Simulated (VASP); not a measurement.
Pd, 4 atoms in the cell. It takes space group Fm-3m (No. 225, cubic). The conventional cell has a = 3.873 Å, b = 3.873 Å, c = 3.873 Å, α = 90.00°, β = 90.00°, γ = 90.00°. Within 3.6 Å of Pd (site symmetry m-3m) lie 12 Pd at 2.74 Å. 

| Item | Value |
| --- | --- |
| Program | VASP 6.6.1 |
| Task | single point |
| Functional | PBEsol |
| Potentials or basis | VASP PAW PBE potentials, release 64 (Pd) |
| Cutoff | 500 eV |
| k mesh | 5 × 5 × 5 |
| Occupations | methfessel-paxton, width 0.1 eV |
| Spin | no spin polarisation |
| Dipole correction | no |
| Further INCAR settings | ALGO = Normal; EDIFF = 1e-06; NBANDS = 28 |

Potentials or basis: VASP PAW PBE potentials, release 64 (Pd).

Launch:

```console
$ cat potpaw_PBE.64/Pd/POTCAR > POTCAR
$ mpirun -np 1 vasp_std > vasp.out
```

Hardware: 1 thread of Intel Xeon 8481C, with other jobs on the host.

**Question.** How long does it take, and how much memory?

**Answer.** It took 14 s on 1 thread of Intel Xeon 8481C, with other jobs on the host, peak memory 0.15 GiB. Counts: scf iterations 11, k points 10.
